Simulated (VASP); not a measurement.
# Al2BN (P1) in VASP: single point with PBE

Aim: the single point of Al2BN with PBE.

Program: VASP 6.6.1. These are calculated values, not measurements. Logs are shortened: lines on timing, memory, paths and dates and some standing lists are left out, and cuts for length are marked.

## Step 1: The cell of the first run

The typed cell holds 8 atoms: a = 3.046 Å, b = 3.394 Å, c = 8.946 Å, α = 96.34°, β = 94.57°, γ = 101.77°.

## Step 2: Single point, PBE, collinear spin, ferromagnetic start

Contents of INCAR:

```
PREC     = Accurate       # precision mode
ENCUT    = 520            # plane-wave cutoff, eV
EDIFF    = 1E-7           # SCF threshold, eV
ISMEAR   = 0              # smearing method
SIGMA    = 0.1            # smearing width, eV
LREAL    = F              # projectors in reciprocal space
LASPH    = T              # aspherical terms in the spheres
NELM     = 150            # most SCF steps
ALGO     = Normal         # electronic algorithm
ISIF     = 2              # what is computed and relaxed
LWAVE    = F              # write WAVECAR
LCHARG   = F              # write CHGCAR
ISPIN    = 2              # spin polarisation
MAGMOM   = 0 0 0 0 0 0 1 1 # initial moments
LORBIT   = 11             # projections on sites
GGA      = PE             # functional
NBANDS   = 28             # bands
```

Contents of KPOINTS:

```
Automatic mesh
0
Gamma
  6 6 2
```

Contents of POSCAR:

```
Al2BN
1.0
    3.0457448639      0.0000000000      0.0000000000
   -0.6925984581      3.3225874554      0.0000000000
   -0.7130398713     -1.1573042006      8.8420544188
Al B N
4 2 2
Direct
    0.8565824371      0.1862466336      0.8274490212
    0.7720184852      0.4389496481      0.3564723453
    0.3146896801      0.5858568779      0.6088556953
    0.4503364996      0.6694276024      0.0425441422
    0.0416213085      0.1268040144      0.0885872170
    0.8614677614      0.0055286319      0.5294001319
    0.4638575839      0.5865832658      0.8193044096
    0.2394262441      0.4006033258      0.2273870374
```

Potentials or basis: VASP PAW PBE potentials, release 64 (Al, B, N).

On the command line:

```sh
$ cat potpaw_PBE.64/Al/POTCAR potpaw_PBE.64/B/POTCAR potpaw_PBE.64/N/POTCAR > POTCAR
$ mpirun -np 1 vasp_std > vasp.out
```

OUTCAR:

```text
PREC = Accurate
   ENCUT = 520
   EDIFF = 1E-7
   ISMEAR = 0
   LREAL = F
   LASPH = T
   NELM = 150
   ISIF = 2
   ISPIN = 2
   LORBIT = 11
   GGA = PE

 ion  position               nearest neighbor table
   1  0.857  0.186  0.827-   7 1.99   7 2.07   7 2.13   5 2.40   6 2.67   4 2.68   3 2.80   3 2.82
                             4 2.90   4 2.92   3 3.06   3 3.26
   2  0.772  0.439  0.356-   8 1.89   8 1.92   6 2.29   6 2.29   3 2.63   5 2.77   3 2.80   4 3.13

   3  0.315  0.586  0.609-   7 1.90   6 2.17   6 2.18   6 2.30   2 2.63   2 2.80   1 2.80   1 2.82
                             1 3.06   1 3.26
   4  0.450  0.669  0.043-   7 1.99   8 2.06   5 2.10   5 2.10   5 2.20   1 2.68   1 2.90   1 2.92
                             2 3.13
   5  0.042  0.127  0.089-   8 1.47   4 2.10   4 2.10   4 2.20   1 2.40   2 2.77
   6  0.861  0.006  0.529-   3 2.17   3 2.18   2 2.29   2 2.29   3 2.30   1 2.67
   7  0.464  0.587  0.819-   3 1.90   1 1.99   4 1.99   1 2.07   1 2.13
   8  0.239  0.401  0.227-   5 1.47   2 1.89   2 1.92   4 2.06

  LATTYP: Found a triclinic cell.
 ALAT       =     4.0714721423
 B/A-ratio  =     0.7480696803
 C/A-ratio  =     2.4345501854
 COS(alpha) =     0.0020622472
 COS(beta)  =     0.3700185212
 COS(gamma) =     0.5779595988

  Lattice vectors:

 A1 = (   2.3531464058,   3.3225874554,   0.0000000000)
 A2 = (   3.0457448639,   0.0000000000,   0.0000000000)
 A3 = (   0.0204414132,   4.4798916560,  -8.8420544188)

Analysis of symmetry for initial positions (statically):
=====================================================================
 Subroutine PRICEL returns:
 Original cell was already a primitive cell.

 Routine SETGRP: Setting up the symmetry group for a
 triclinic supercell.

 Subroutine GETGRP returns: Found  1 space group operations
 (whereof  1 operations were pure point group operations)
 out of a pool of  2 trial point group operations.

The static configuration has the point symmetry C_1 .

Analysis of symmetry for dynamics (positions and initial velocities):
=====================================================================
 Subroutine PRICEL returns:
 Original cell was already a primitive cell.

 Routine SETGRP: Setting up the symmetry group for a
 triclinic supercell.

 Subroutine GETGRP returns: Found  1 space group operations
 (whereof  1 operations were pure point group operations)
 out of a pool of  2 trial point group operations.

[... 168 lines left out ...]
  ---------------------------------------------------
  ext. energy  EPLUGINS =         0.00000000
  ---------------------------------------------------
  free energy    TOTEN  =       -46.29963217 eV

  energy without entropy =      -46.29005380  energy(sigma->0) =      -46.29484298

 E-fermi :   7.8421     XC(G=0): -10.8195

 val. band max:        7.8098717264   @ k =   0.3333   0.1667   0.5000
 cond. band min:       7.8572278961   @ k =   0.1667  -0.0000   0.5000
 fundamental gap:      0.0473561697
 Fermi energy:         7.8420548028

 spin component 1

 k-point     1 :       0.0000    0.0000    0.0000
  band No.  band energies     occupation
      1      -9.2641      1.00000
      2      -8.8642      1.00000
      3      -3.3679      1.00000
      4      -1.2231      1.00000
      5       0.1505      1.00000
      6       2.9131      1.00000
[... 685 lines left out ...]
     25      15.8381      0.00000
     26      16.2776      0.00000

 [... further k-points ...]

 spin component 2

 k-point     1 :       0.0000    0.0000    0.0000
  band No.  band energies     occupation
      1      -9.2641      1.00000
      2      -8.8642      1.00000
      3      -3.3679      1.00000
      4      -1.2230      1.00000
      5       0.1505      1.00000
      6       2.9131      1.00000
[... 685 lines left out ...]
     25      15.8381      0.00000
     26      16.2776      0.00000

 [... further k-points ...]

 [bands above 26 left out]

------------------------ aborting loop because EDIFF is reached ----------------------------------------

  FORCE on cell =-STRESS in cart. coord.  units (eV):
  Direction    XX          YY          ZZ          XY          YZ          ZX
  --------------------------------------------------------------------------------------
  -------------------------------------------------------------------------------------
  Total       -0.1266663      0.0832979      0.0671694     -0.0156100      0.0015415      0.0120798
  in kB       -2.2680279      1.4914936      1.2027040     -0.2795055      0.0276013      0.2162959
  external PRESSURE =       0.1420566 kB  Pullay stress =       0.0000000 kB

 VOLUME and BASIS-vectors are now :
 -----------------------------------------------------------------------------
  energy-cutoff  :      520.00
  volume of cell :       89.48
      direct lattice vectors                 reciprocal lattice vectors
     3.045744864  0.000000000  0.000000000     0.328326910  0.068440249  0.035434793
    -0.692598458  3.322587455  0.000000000     0.000000000  0.300970257  0.039392897
    -0.713039871 -1.157304201  8.842054419     0.000000000  0.000000000  0.113095888

 POSITION                                       TOTAL-FORCE (eV/Angst)
 -----------------------------------------------------------------------------------
      1.88993     -0.33879      7.31635        -0.002898     -0.005449      0.004537
      1.79318      1.04590      3.15195         0.003635      0.001351     -0.012979
      0.11856      1.24193      5.38354         0.007032     -0.006075      0.002568
      0.87763      2.17500      0.37618         0.009141      0.013790     -0.000259
     -0.02422      0.31880      0.78329        -0.024697     -0.028501     -0.043183
      2.24250     -0.59431      4.68098        -0.003553      0.001148     -0.008917
      0.42233      1.00079      7.24433        -0.008367      0.015305     -0.001278
      0.28964      1.06788      2.01057         0.019707      0.008431      0.059511
 -----------------------------------------------------------------------------------
    total drift:                                0.000032      0.000072     -0.000296

  FREE ENERGIE OF THE ION-ELECTRON SYSTEM (eV)
  ---------------------------------------------------
  free  energy   TOTEN  =       -46.2996321699 eV

  energy  without entropy=      -46.2900537992  energy(sigma->0) =      -46.29484298

 total charge

# of ion       s       p       d       tot
------------------------------------------
    1        0.354   0.344   0.000   0.698
    2        0.374   0.392   0.000   0.766
    3        0.389   0.405   0.000   0.794
    4        0.387   0.406   0.000   0.792
    5        0.721   1.234   0.000   1.955
    6        0.694   1.091   0.000   1.785
    7        1.245   2.543   0.000   3.788
    8        1.237   2.609   0.000   3.846
--------------------------------------------------
tot          5.401   9.024   0.000  14.425

 magnetization (x)

# of ion       s       p       d       tot
------------------------------------------
    1        0.000   0.000   0.000   0.000
    2       -0.000  -0.000   0.000  -0.000
    3       -0.000  -0.000   0.000  -0.000
    4        0.000   0.000   0.000   0.000
    5        0.000   0.000   0.000   0.000
    6        0.000   0.000   0.000   0.000
    7        0.000   0.000   0.000   0.000
    8        0.000   0.000   0.000   0.000
--------------------------------------------------
tot          0.000   0.000   0.000   0.000
```

OSZICAR:

```text
N       E                     dE             d eps       ncg     rms          rms(c)
DAV:   1     0.638853822558E+02    0.63885E+02   -0.11873E+04  4480   0.874E+02
DAV:   2    -0.440808738136E+02   -0.10797E+03   -0.10116E+03  5652   0.169E+02
DAV:   3    -0.510742429286E+02   -0.69934E+01   -0.69341E+01  5856   0.416E+01
DAV:   4    -0.511413358651E+02   -0.67093E-01   -0.67062E-01  5416   0.450E+00
DAV:   5    -0.511422644978E+02   -0.92863E-03   -0.92861E-03  5612   0.543E-01    0.138E+01
DAV:   6    -0.464300713000E+02    0.47122E+01   -0.13331E+01  5484   0.199E+01    0.496E+00
DAV:   7    -0.463397933038E+02    0.90278E-01   -0.17403E+00  5340   0.720E+00    0.317E+00
DAV:   8    -0.463093335275E+02    0.30460E-01   -0.26916E-01  5604   0.235E+00    0.163E+00
DAV:   9    -0.462991616028E+02    0.10172E-01   -0.54945E-02  5604   0.116E+00    0.464E-01
DAV:  10    -0.462993679552E+02   -0.20635E-03   -0.78355E-03  5420   0.483E-01    0.189E-01
DAV:  11    -0.462995214211E+02   -0.15347E-03   -0.85560E-04  5324   0.171E-01    0.105E-01
DAV:  12    -0.462996263244E+02   -0.10490E-03   -0.29409E-04  5312   0.966E-02    0.523E-02
DAV:  13    -0.462996311426E+02   -0.48183E-05   -0.51285E-05  5740   0.395E-02    0.148E-02
DAV:  14    -0.462996323809E+02   -0.12383E-05   -0.14640E-05  5372   0.186E-02    0.661E-03
DAV:  15    -0.462996321859E+02    0.19501E-06   -0.95647E-07  5620   0.585E-03    0.297E-03
DAV:  16    -0.462996321699E+02    0.15951E-07   -0.43226E-07  5100   0.323E-03
   1 F= -.46299632E+02 E0= -.46294843E+02  d E =-.957837E-02  mag=     0.0000
```

stdout:

```text
POSCAR found type information on POSCAR AlB N
 POSCAR found :  3 types and       8 ions
 scaLAPACK will be used
 LDA part: xc-table for (Slater+PW92), standard interpolation
 POSCAR, INCAR and KPOINTS ok, starting setup
 FFT: planning ... GRIDC
 FFT: planning ... GRID_SOFT
 FFT: planning ... GRID
 WAVECAR not read
 entering main loop
```

Wall time 2.8 min (1 thread of Intel Xeon Platinum 8259CL at 2.50GHz (Skylake/Cascade Lake), shared host); peak memory 0.32 GiB.

Results:

```
Free energy                                           : -46.2996 eV
Pressure                                              : 0.0 GPa
Largest force                                         : 0.063 eV/Å
Band gap on the k mesh                                : zero (filled and empty bands overlap)
Net moment                                            : 0.00 μB per cell
Valence electrons inside the program's atomic spheres : Al 0.70, 0.77, 0.79; B 1.96, 1.78; N 3.79, 3.85
```

Forces in eV/Å, atoms in the order of the input:
```
Al  -0.003 -0.005  0.005
Al   0.004  0.001 -0.013
Al   0.007 -0.006  0.003
Al   0.009  0.014  0.000
B   -0.025 -0.029 -0.043
B   -0.004  0.001 -0.009
N   -0.008  0.015 -0.001
N    0.020  0.008  0.060
```
